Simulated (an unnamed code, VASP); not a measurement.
SnO in VASP and in the unnamed code

The input INCAR:

```
SYSTEM = SnO
ALGO = Normal ; DIPOL = 0.5 0.5 0.403
EDIFF = 1E-6 ; ENCUT = 520
GGA = PE ; GGA_COMPAT = .False.
IDIPOL = 3 ; ISIF = 2
ISMEAR = 0 ; IVDW = 12
LASPH = .True. ; LCHARG = .False.
LDIPOL = .True. ; LREAL = .False.
LWAVE = .False. ; NBANDS = 50
NELM = 120 ; NELMDL = -8
PREC = Accurate ; SIGMA = 0.05
```

File KPOINTS:

```
k-points
0
Gamma
  7 7 1
  0 0 0
```

Contents of POSCAR:

```
SnO
1.0
    3.8201708766      0.0000000000      0.0000000000
    0.0000000000      3.8201708766      0.0000000000
    0.0000000000      0.0000000000     22.2260720666
Sn O
4 4
Direct
    0.5000000000      0.0000000000      0.2024649244
    0.0000000000      0.5000000000      0.3087831270
    0.1250000000      0.6250000000      0.4977503897
   -0.3750000000      1.1250000000      0.6040685923
    0.0000000000      0.0000000000      0.2556240257
    0.5000000000      0.5000000000      0.2556240257
   -0.3750000000      0.6250000000      0.5509094910
    0.1250000000      1.1250000000      0.5509094910
```

Input for the unnamed code:

```yaml
crystal:
  lattice:
    - [3.8201708766, 0.0, 0.0]
    - [0.0, 3.8201708766, 0.0]
    - [0.0, 0.0, 22.2260720666]
  atoms:
    - { symbol: Sn, position: [0.5, 0.0, 0.2024649244] }
    - { symbol: O, position: [0.0, 0.0, 0.2556240257] }
    - { symbol: O, position: [0.5, 0.5, 0.2556240257] }
    - { symbol: Sn, position: [0.0, 0.5, 0.308783127] }
    - { symbol: Sn, position: [0.125, 0.625, 0.4977503897] }
    - { symbol: O, position: [-0.375, 0.625, 0.550909491] }
    - { symbol: O, position: [0.125, 1.125, 0.550909491] }
    - { symbol: Sn, position: [-0.375, 1.125, 0.6040685923] }
basis:
  ecutwfc: 420
kpoints:
  mp_grid: { grid: [7, 7, 1] }
hamiltonian:
  xc: pbe
  pseudopotentials: { kind: paw, paw: { folder: soft_1 } }
  dispersion: d3bj
scf:
  occupations: { method: gaussian, width: 0.05 }
output:
  forces: true
  eigenvalues: true
efield:
  axis: 3
  dipole_correction: true
  ramp_width: 0.04
```

Alike in both runs: task single point; functional PBE; dispersion D3(BJ); k mesh 7 × 7 × 1; occupations gaussian, width 0.05 eV; no spin polarisation.

|  | VASP | unnamed code |
| --- | --- | --- |
| version | VASP 6.6.1 | unnamed code |
| potentials or method | VASP PAW PBE potentials, release 64 (Sn_d, O) | scalar-relativistic, plane waves, PAW |
| plane-wave cutoff (eV) | 520 | 420 |
| valence electrons in the cell | 80 | 80 |

```csv
,VASP,unnamed code,unnamed code less VASP
gap on the k mesh at the Fermi level (eV),2.46,2.47,+0.008
least direct gap on the mesh (eV),2.55,2.59,+0.042
rms of the force components (eV/Å),0.031,0.017,-0.0135
```

Time and hardware:

|  | VASP | unnamed code |
| --- | --- | --- |
| wall time | not given | 56 s |
| run on | 1 core | 1 thread |
| processor | virtual AMD Turin | Arm Neoverse N1 |
| launch command | `mpirun -np 1 vasp_std > vasp.out` | `dft run input.yaml --threads 1 --pin off --max-ram 3072MiB --backend cpu --events-out ev --progress --plain --runs-dir out` |

Each time is that of a single run on a shared host, so it is rough. A time includes anything else that the run computed. The unnamed code was a development build.
